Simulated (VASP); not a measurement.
# Ga16As15 (a cell with a defect) in VASP: further runs

Ga16As15 (a cell with a defect) is run at these levels: PBE; tasks: single point.

All numbers are computed with VASP 6.6.1; they aren't measurements. Logs are shortened: lines on timing, memory, paths and dates and some standing lists are left out, and cuts for length are marked.

**1. The cell of the first run**

The cell holds a defect, 31 atoms: a = 9.812 Å, b = 9.812 Å, c = 9.812 Å, α = 109.47°, β = 109.47°, γ = 109.47°.

**2. Single point, PBE**

INCAR reads:

```
SYSTEM = Ga16As15
  PREC = Accurate
  ENCUT = 400
  EDIFF = 1E-6
  ISMEAR = -1
  SIGMA = 0.01
  LREAL = Auto
  LASPH = .True.
  NELM = 120
  ALGO = Normal
  ISIF = 2
  LWAVE = .False.
  LCHARG = .False.
  GGA = PE
  NBANDS = 162
  NELECT = 280.0
  GGA_COMPAT = .False.
```

KPOINTS reads:

```
Automatic mesh
0
Gamma
  1 1 1
  0.25 0.25 0.25
```

POSCAR reads:

```
Ga16As15
1.0
   -5.6649742000      5.6649742000     -5.6649742000
    5.6649742000      5.6649742000      5.6649742000
    5.6649742000     -5.6649742000     -5.6649742000
Ga As
16 15
Direct
   -0.0020343711     -0.0052908748      0.0089875147
   -0.0030355799      0.2555341787      0.7455017083
   -0.0013641867      0.4983311671      0.4966240878
   -0.0016299536      0.7496482625      0.2450323055
    0.2096253249     -0.0114625587      0.7373551508
    0.2497122550      0.2476340882      0.5007331380
    0.2572941617      0.5060345938      0.2539357690
    0.2488310035      0.7493062840     -0.0055863669
    0.4972542988     -0.0010345190      0.5020584433
    0.5032900649      0.2592353600      0.2493370709
    0.5032601182      0.5029055436      0.0055784027
    0.4968652355      0.7523805879      0.7440422305
    0.7507925357     -0.0038388180      0.2481456515
    0.7462774887      0.2493972069     -0.0020478467
    0.7470800530      0.4998057359      0.7435210152
    0.8182298841      0.8105052640      0.5548205528
    0.2496428737      0.2479280984      1.2483578976
   -0.0017155881      0.2458097197      0.4966206583
   -0.0001380900      0.4990703533      0.2487910591
   -0.0015185055      0.7434999927     -0.0071474899
    0.2434921049     -0.0060965151      0.4993174604
    0.2498319260      0.4935616112     -0.0006747968
    0.2452367107      0.7498259068      0.7454648184
    0.4991826748     -0.0055346992      0.2493362280
    0.4829209374      0.2346209532     -0.0132452289
    0.4997303462      0.4985702021      0.7509044347
    0.5220176570      0.7513677846      0.5045483854
    0.7467118216     -0.0028323144     -0.0047000074
    0.7471613380      0.2458136079      0.7486246898
    0.7532755586      0.5108132481      0.5008007231
    0.7555455386      0.7488746376      0.2613932474
```

Potentials or basis: VASP PAW PBE potentials, release 64 (Ga_d, As).

Started as:

```
$ cat potpaw_PBE.64/Ga_d/POTCAR potpaw_PBE.64/As/POTCAR > POTCAR
$ mpirun -np 1 vasp_std > vasp.out
```

OUTCAR:

```text
SYSTEM = Ga16As15
   PREC = Accurate
   ENCUT = 400
   EDIFF = 1E-6
   ISMEAR = -1
   LREAL = Auto
   LASPH = .True.
   NELM = 120
   ISIF = 2
   GGA = PE
   NELECT = 280.0

 ion  position               nearest neighbor table
   1  0.998  0.995  0.009-  20 2.42  28 2.43  17 2.44
   2  0.997  0.256  0.746-  18 2.42  29 2.43  22 2.44
   3  0.999  0.498  0.497-  19 2.44  23 2.44  30 2.46  18 2.48
   4  0.998  0.750  0.245-  21 2.43  31 2.44  20 2.46  19 2.48
   5  0.210  0.989  0.737-  21 2.48  23 2.50  25 2.53
   6  0.250  0.248  0.501-  18 2.45  26 2.46  21 2.47  17 2.48
   7  0.257  0.506  0.254-  22 2.44  19 2.49  17 2.49  27 2.49
   8  0.249  0.749  0.994-  20 2.43  23 2.43  24 2.46  22 2.53
   9  0.497  0.999  0.502-  29 2.43  21 2.46  24 2.47  27 2.53
  10  0.503  0.259  0.249-  25 2.44  17 2.45  30 2.46  24 2.58
  11  0.503  0.503  0.006-  22 2.44  31 2.47  26 2.47  25 2.51
  12  0.497  0.752  0.744-  28 2.44  27 2.44  23 2.47  26 2.52
  13  0.751  0.996  0.248-  18 2.44  24 2.47  28 2.47  31 2.49
  14  0.746  0.249  0.998-  29 2.44  19 2.47  28 2.47  25 2.50
  15  0.747  0.500  0.744-  20 2.44  30 2.44  26 2.45  29 2.51
  16  0.818  0.811  0.555-  31 2.54  27 2.60  30 2.61
  17  0.250  0.248  0.248-   1 2.44  10 2.45   6 2.48   7 2.49
  18  0.998  0.246  0.497-   2 2.42  13 2.44   6 2.45   3 2.48
  19  1.000  0.499  0.249-   3 2.44  14 2.47   4 2.48   7 2.49
  20  0.998  0.743  0.993-   1 2.42   8 2.43  15 2.44   4 2.46
  21  0.243  0.994  0.499-   4 2.43   9 2.46   6 2.47   5 2.48
  22  0.250  0.494  0.999-   7 2.44  11 2.44   2 2.44   8 2.53
  23  0.245  0.750  0.745-   8 2.43   3 2.44  12 2.47   5 2.50
  24  0.499  0.994  0.249-   8 2.46  13 2.47   9 2.47  10 2.58
  25  0.483  0.235  0.987-  10 2.44  14 2.50  11 2.51   5 2.53
  26  0.500  0.499  0.751-  15 2.45   6 2.46  11 2.47  12 2.52
  27  0.522  0.751  0.505-  12 2.44   7 2.49   9 2.53  16 2.60
  28  0.747  0.997  0.995-   1 2.43  12 2.44  14 2.47  13 2.47
  29  0.747  0.246  0.749-   9 2.43   2 2.43  14 2.44  15 2.51
  30  0.753  0.511  0.501-  15 2.44  10 2.46   3 2.46  16 2.61
  31  0.756  0.749  0.261-   4 2.44  11 2.47  13 2.49  16 2.54

  LATTYP: Found a body centered cubic cell.
 ALAT       =    11.3299484000

  Lattice vectors:

 A1 = (  -5.6649742000,   5.6649742000,  -5.6649742000)
 A2 = (   5.6649742000,   5.6649742000,   5.6649742000)
 A3 = (   5.6649742000,  -5.6649742000,  -5.6649742000)

Analysis of symmetry for initial positions (statically):
=====================================================================
 Subroutine PRICEL returns:
 Original cell was already a primitive cell.

 Routine SETGRP: Setting up the symmetry group for a
 body centered cubic supercell.

 Subroutine GETGRP returns: Found  1 space group operations
 (whereof  1 operations were pure point group operations)
 out of a pool of 48 trial point group operations.

The static configuration has the point symmetry C_1 .

Analysis of symmetry for dynamics (positions and initial velocities):
=====================================================================
 Subroutine PRICEL returns:
 Original cell was already a primitive cell.

 Routine SETGRP: Setting up the symmetry group for a
 body centered cubic supercell.

 Subroutine GETGRP returns: Found  1 space group operations
 (whereof  1 operations were pure point group operations)
 out of a pool of 48 trial point group operations.

The dynamic configuration has the point symmetry C_1 .

 Subroutine INISYM returns: Found  1 space group operations
 (whereof  1 operations are pure point group operations),
 and found     1 'primitive' translations

----------------------------------------------------------------------------------------

                                     Primitive cell

  volume of cell :     727.1999

  direct lattice vectors                    reciprocal lattice vectors
    -5.664974200  5.664974200 -5.664974200     0.000000000  0.088261655 -0.088261655
     5.664974200  5.664974200  5.664974200     0.088261655  0.088261655  0.000000000
     5.664974200 -5.664974200 -5.664974200     0.088261655  0.000000000 -0.088261655

  length of vectors
     9.812023138  9.812023138  9.812023138     0.124820830  0.124820830  0.124820830

  position of ions in fractional coordinates (direct lattice)
     0.997965629  0.994709125  0.008987515
     0.996964420  0.255534179  0.745501708
     0.998635813  0.498331167  0.496624088
     0.998370046  0.749648263  0.245032305
     0.209625325  0.988537441  0.737355151
     0.249712255  0.247634088  0.500733138
[... 23 lines left out ...]
     0.753275559  0.510813248  0.500800723
     0.755545539  0.748874638  0.261393247

  ion indices of the primitive-cell ions
   primitive index   ion index
                 1           1
                 2           2
                 3           3
                 4           4
                 5           5
                 6           6
[... 23 lines left out ...]
                30          30
                31          31

----------------------------------------------------------------------------------------

 KPOINTS: Automatic mesh

Automatic generation of k-mesh.
 Grid dimensions read from file:
 generate k-points for:    1    1    1

 Generating k-lattice:

  Cartesian coordinates                     Fractional coordinates (reciprocal lattice)
     0.000000000  0.088261655 -0.088261655     1.000000000  0.000000000  0.000000000
     0.088261655  0.088261655  0.000000000     0.000000000  1.000000000  0.000000000
     0.088261655  0.000000000 -0.088261655     0.000000000  0.000000000  1.000000000

  Length of vectors
     0.124820830  0.124820830  0.124820830

  Shift w.r.t. Gamma in fractional coordinates (k-lattice)
     0.250000000  0.250000000  0.250000000

 Subroutine IBZKPT returns following result:
 ===========================================

 Found      1 irreducible k-points:

 Following reciprocal coordinates:
            Coordinates               Weight
  0.250000  0.250000  0.250000      2.000000
   k-points           NKPTS =      1   k-points in BZ     NKDIM =      1   number of bands    NBANDS=    162
   number of dos      NEDOS =    301   number of ions     NIONS =     31
   total plane-waves  NPLWV = 262144
   dimension x,y,z NGX =    64 NGY =   64 NGZ =   64
   dimension x,y,z NGXF=   128 NGYF=  128 NGZF=  128
   ions per type =              16  15
   NGX,Y,Z   is equivalent  to a cutoff of  10.84, 10.84, 10.84 a.u.
   NGXF,Y,Z  is equivalent  to a cutoff of  21.69, 21.69, 21.69 a.u.
 SYSTEM =  Ga16As15
   PREC   = accura    normal or accurate (medium, high low for compatibility)
   ISTART =      0    job   : 0-new  1-cont  2-samecut
   ICHARG =      2    charge: 1-file 2-atom 10-const
   ISPIN  =      1    spin polarized calculation?
   LNONCOLLINEAR =      F non collinear calculations
   LSORBIT =      F    spin-orbit coupling
   LASPH  =      T    aspherical Exc in radial PAW
   ENCUT  =  400.0 eV  29.40 Ry    5.42 a.u.  16.00 16.00 16.00*2*pi/ulx,y,z
   NELM   =    120;   NELMIN=  2; NELMDL= -5     # of ELM steps
   EDIFF  = 0.1E-05   stopping-criterion for ELM
   LREAL  =      T    real-space projection
   EDIFFG = 0.1E-04   stopping-criterion for IOM
   NSW    =      0    number of steps for IOM
   IBRION =     -1    ionic relax: 0-MD 1-quasi-New 2-CG
   NFREE  =      0    steps in history (QN), initial steepest desc. (CG)
   ISIF   =      2    stress and relaxation
   ISYM   =      2    0-nonsym 1-usesym 2-fastsym
   POTIM  = 0.5000    time-step for ionic-motion
   TEBEG  =    0.0;   TEEND  =   0.0 temperature during run
   PSTRESS=    0.0 pullay stress
   NELECT =     280.0000    total number of electrons
   NUPDOWN=      -1.0000    fix difference up-down
   EMIN   =  10.00;   EMAX   =-10.00  energy-range for DOS
   EFERMI =   0.00;   METHOD = LEGACY
   ISMEAR =    -1;   SIGMA  =   0.01  broadening in eV -4-tet -1-fermi 0-gaus
   EFERMI_NEDOS =   21; number of points for ismear=-14 and -15
   IALGO  =     38    algorithm
   IMIX   =      4    mixing-type and parameters
     AMIX     =   0.40;   BMIX     =  1.00
     AMIX_MAG =   1.60;   BMIX_MAG =  1.00
  volume/ion in A,a.u.               =      23.46       158.30
  Fermi-wavevector in a.u.,A,eV,Ry     =   1.190994  2.250652 19.299411  1.418467
  Thomas-Fermi vector in A             =   2.327066
   LORBIT       =      0    0 simple, 1 ext, 2 COOP (PROOUT), +10 PAW based schemes
   GGA     = PE    functional components
   LHFCALC =     F    Hartree Fock is set to
   AEXX    =    0.0000 exact exchange contribution
   IVDW    =     0    specifies the selected vdW correction
   LEPSILON=     F    determine dielectric tensor
   LRPA    =     F    only Hartree local field effects (RPA)
 non-spin polarized calculation
  energy-cutoff  :      400.00
  volume of cell :      727.20
 maximum number of plane-waves:     13172
 NGX is ok and might be reduce to    64
   NGX = 31   NGY = 31   NGZ = 31

 number of electron     279.9999997 magnetization

 Free energy of the ion-electron system (eV)
  ---------------------------------------------------
  ext. energy  EPLUGINS =         0.00000000
  ---------------------------------------------------
  free energy    TOTEN  =      -133.21532576 eV

  energy without entropy =     -133.20520259  energy(sigma->0) =     -133.21026417

 E-fermi :   3.0967     XC(G=0):  -9.3461

 val. band max:        3.0706863761   @ k =   0.2500   0.2500   0.2500
 cond. band min:       3.1226937671   @ k =   0.2500   0.2500   0.2500
 fundamental gap:      0.0520073910
 Fermi energy:         3.0967200365

 k-point     1 :       0.2500    0.2500    0.2500
  band No.  band energies     occupation
      1     -11.4366      2.00000
      2     -11.4256      2.00000
      3     -11.4228      2.00000
      4     -11.4145      2.00000
      5     -11.4093      2.00000
      6     -11.4065      2.00000
[... 144 lines left out ...]
    151       5.8825      0.00000
    152       5.9207      0.00000
 [bands above 152 left out]

------------------------ aborting loop because EDIFF is reached ----------------------------------------

  FORCE on cell =-STRESS in cart. coord.  units (eV):
  Direction    XX          YY          ZZ          XY          YZ          ZX
  --------------------------------------------------------------------------------------
  -------------------------------------------------------------------------------------
  Total      -14.9078914    -18.1910381    -21.5670744     -2.1611599     -1.5567371     -3.6728658
  in kB      -32.8452827    -40.0787590    -47.5168911     -4.7614987     -3.4298259     -8.0921111
  external PRESSURE =     -40.1469776 kB  Pullay stress =       0.0000000 kB

 VOLUME and BASIS-vectors are now :
 -----------------------------------------------------------------------------
  energy-cutoff  :      400.00
  volume of cell :      727.20
      direct lattice vectors                 reciprocal lattice vectors
    -5.664974200  5.664974200 -5.664974200     0.000000000  0.088261655 -0.088261655
     5.664974200  5.664974200  5.664974200     0.088261655  0.088261655  0.000000000
     5.664974200 -5.664974200 -5.664974200     0.088261655  0.000000000 -0.088261655

 POSITION                                       TOTAL-FORCE (eV/Angst)
 -----------------------------------------------------------------------------------
      0.03247     11.23754     -0.06936        -0.007258      0.005994      0.005894
      0.02306      2.87212     -8.42343        -0.005892     -0.006416     -0.008426
     -0.02085      5.66692     -5.64758         0.000532     -0.003635     -0.001351
     -0.02090      8.51438     -2.79710        -0.000558     -0.003124      0.001326
      8.58961      2.61046      0.23542         0.012980     -0.005224      0.010130
      2.82487     -0.01919     -2.84841         0.001686      0.001673      0.003676
[... 23 lines left out ...]
      1.46348      4.32401     -4.21057        -0.003330      0.004278     -0.006094
      1.44300      7.04172     -1.51858        -0.002875      0.005569      0.000952
 -----------------------------------------------------------------------------------
    total drift:                               -0.048343     -0.022512     -0.004996

  FREE ENERGIE OF THE ION-ELECTRON SYSTEM (eV)
  ---------------------------------------------------
  free  energy   TOTEN  =      -133.2153257595 eV

  energy  without entropy=     -133.2052025895  energy(sigma->0) =     -133.21026417
```

It took 4.1 min on 1 thread of Intel Xeon (Emerald Rapids), shared host; peak memory 0.56 GiB.

Results:

| Item | Value |
| --- | --- |
| Free energy | -133.2153 eV |
| Largest force | 0.017 eV/Å |

Forces in eV/Å, atoms in the order of the input:
```
Ga  -0.007  0.006  0.006
Ga  -0.006 -0.006 -0.008
Ga   0.001 -0.004 -0.001
Ga  -0.001 -0.003  0.001
Ga   0.013 -0.005  0.010
Ga   0.002  0.002  0.004
Ga   0.003  0.005 -0.001
Ga   0.000  0.000 -0.001
Ga   0.005  0.002 -0.001
Ga   0.002  0.001 -0.001
Ga   0.006  0.001 -0.002
Ga   0.003  0.005  0.006
Ga  -0.001 -0.001 -0.002
Ga   0.004 -0.001  0.003
Ga   0.002  0.000 -0.001
Ga   0.011  0.006 -0.001
As  -0.001  0.002 -0.001
As  -0.001  0.003  0.002
As  -0.002  0.005  0.004
As  -0.012 -0.005  0.002
As  -0.002 -0.011 -0.001
As  -0.003 -0.004 -0.005
As   0.001 -0.003  0.003
As  -0.005 -0.001  0.002
As  -0.001  0.000  0.002
As   0.002 -0.004 -0.007
As  -0.008  0.008 -0.013
As  -0.001 -0.003  0.005
As   0.000 -0.003  0.005
As  -0.003  0.004 -0.006
As  -0.003  0.006  0.001
```

Levels at points of the mesh, in eV from the Fermi level:
```
           k point  band 137  band 138  band 139  band 140  band 141  band 142  band 143  band 144
(0.25, 0.25, 0.25)     -0.14     -0.11     -0.08     -0.03      0.03      1.37      1.54      1.71
```

Caveat: the k points lie up to 0.78 Å⁻¹ apart; the cell carries a net charge on a neutralising background, which shifts energy and pressure; the cell is charged against a uniform background, so pressure and absolute levels hang on convention.

**3. Single point, PBE**

INCAR reads:

```
PREC = Accurate
ENCUT = 400
EDIFF = 1E-6
ISMEAR = -1
SIGMA = 0.01
LREAL = Auto
LASPH = True
NELM = 120
ALGO = Normal
ISIF = 2
LWAVE = False
LCHARG = False
GGA = PE
NBANDS = 162
NELECT = 280.0
GGA_COMPAT = False
```

KPOINTS is that of step 2.

POSCAR reads:

```
Ga16As15
1.0
   -5.6649742000      5.6649742000     -5.6649742000
    5.6649742000      5.6649742000      5.6649742000
    5.6649742000     -5.6649742000     -5.6649742000
Ga As
16 15
Direct
   -0.0525496656     -0.0537588503     -0.0264424858
    0.0101329676      0.2614497344      0.7623390412
   -0.0026346104      0.4972448065      0.4995597332
   -0.0032126360      0.7412053174      0.2526660227
    0.2591491944      0.0099362324      0.7637323397
    0.2444825786      0.2440583048      0.5421686651
    0.2564669227      0.5353402139      0.2398115070
    0.2468142750      0.7603783085     -0.0039738928
    0.4972443652     -0.0014474029      0.5005832154
    0.5305497243      0.2541731788      0.2369776018
    0.5141587406      0.5124727664      0.0047246464
    0.4834978772      0.7438447822      0.7421642803
    0.7400393809     -0.0031527063      0.2521923224
    0.7624691389      0.2466303377     -0.0036643591
    0.7427598699      0.4837930242      0.7411693949
    0.7630418688      0.7623988826      0.5183509044
    0.0564735140      0.0577938201      0.8310501220
   -0.0092514102      0.2461866464      0.4999327270
    0.0047024045      0.4903080582      0.2504661892
   -0.0088471718      0.7296143555     -0.0019642631
    0.2460546952     -0.0094244030      0.5017841917
    0.2628377372      0.5164026166     -0.0068230673
    0.2400926204      0.7513513477      0.7448341954
    0.4888944596      0.0041742467      0.2503124374
    0.5171770244      0.2608803585     -0.0078655257
    0.5015466796      0.5020551550      0.7458562653
    0.5038573697      0.7506147160      0.5033292120
    0.7311635241     -0.0090205177     -0.0015573769
    0.7516645883      0.2413160152      0.7449695887
    0.7478264420      0.5014154345      0.5007807450
    0.7573155408      0.7576942716      0.2632487717
```

Potentials or basis: VASP PAW PBE potentials, release 64 (Ga_d, As).

Started as:

```
$ cat potpaw_PBE.64/Ga_d/POTCAR potpaw_PBE.64/As/POTCAR > POTCAR
$ mpirun -np 1 vasp_std > vasp.out
```

Wall time 3.7 min (1 thread of Intel Xeon (Emerald Rapids), shared host); peak memory 0.56 GiB.

It converged, with:

| Property | Result |
| --- | --- |
| Free energy | -133.1069 eV |
| Largest force | 1.262 eV/Å |

Forces on the atoms (eV/Å):
```
Ga  -0.094 -0.043  0.112
Ga  -0.040 -0.083  0.090
Ga   0.017  0.009 -0.039
Ga   0.037 -0.003  0.031
Ga  -0.141 -0.039  0.031
Ga   0.042 -0.021 -0.031
Ga   0.275  0.140  0.021
Ga  -0.034 -0.029 -0.042
Ga   0.033  0.008 -0.022
Ga  -0.022  0.182 -0.338
Ga   0.061 -0.043 -0.028
Ga  -0.017  0.007 -0.038
Ga  -0.028 -0.001 -0.046
Ga   0.042 -0.031  0.039
Ga   0.042  0.001  0.004
Ga   0.337  0.309 -0.320
As  -0.855 -0.348  0.862
As   0.018  0.009  0.012
As   0.055 -0.002  0.029
As   0.014  0.008 -0.024
As  -0.024  0.027  0.003
As  -0.040 -0.107 -0.014
As  -0.053  0.003 -0.086
As  -0.031 -0.011 -0.051
As   0.029 -0.105  0.058
As   0.051 -0.002 -0.055
As   0.035  0.092 -0.108
As   0.038  0.004  0.002
As   0.085  0.003  0.047
As   0.127  0.115 -0.050
As   0.043 -0.047 -0.048
```

Levels at points of the mesh, in eV from the Fermi level:
```
           k point  band 137  band 138  band 139  band 140  band 141  band 142  band 143  band 144
(0.25, 0.25, 0.25)     -0.37     -0.35     -0.27     -0.25      0.68      1.60      1.71      1.74
```

Caveat: the k points lie up to 0.78 Å⁻¹ apart; the cell carries a net charge on a neutralising background, which shifts energy and pressure; the cell is charged against a uniform background, so pressure and absolute levels hang on convention.
